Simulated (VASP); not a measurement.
**MgS: single point with PBE**

MgS:

```
Mg S
1.0
     3.67348    0.00000    0.00000
     0.00000    3.67348    0.00000
     0.00000    0.00000    5.25727
Mg S
2 2
Direct
  0.00000 0.00000 0.00000
  0.50000 0.50000 0.50000
  0.50000 0.50000 0.00000
  0.00000 0.00000 0.50000
```

* Program: VASP 6.6.1
* Task: single point
* Functional: PBE
* Potentials or basis: VASP PAW PBE potentials, release 64 (Mg, S)
* Cutoff: 600 eV
* k mesh: 6 × 6 × 4
* Occupations: gaussian, width 0.1 eV
* Spin: no spin polarisation
* Dipole correction: no
* Further INCAR settings: ALGO = Normal; EDIFF = 1e-06; NBANDS = 16

| Quantity | Value |
| --- | --- |
| Pressure | 0.4 GPa |
| Band gap on the k mesh | 2.71 eV |

Stress tensor (GPa, compression positive):
```
 0.77  0.00  0.00
 0.00  0.77  0.00
 0.00  0.00 -0.45
```

Levels at points of the mesh, in eV from the valence-band top:
```tsv
k point	band 6	band 7	band 8	band 9	band 10	band 11
(0.00, 0.00, 0.00)	-0.05	-0.05	0.00	2.77	3.62	4.41
(0.50, 0.00, 0.00)	-2.32	-0.63	-0.63	5.68	5.68	7.49
(0.50, 0.50, 0.00)	-1.77	-1.67	-1.67	2.71	2.71	4.37
(0.00, 0.00, 0.50)	-0.98	-0.98	-0.98	4.92	4.92	5.61
(0.50, 0.00, 0.50)	-0.63	-0.60	-0.60	4.50	4.50	6.81
(0.50, 0.50, 0.50)	-3.25	-2.32	-2.32	5.12	5.12	7.86
```

Run time: 28 s on 1 thread of Intel Xeon 8481C, on a shared host, peak memory 0.2 GiB.

A k mesh can miss the band edges.
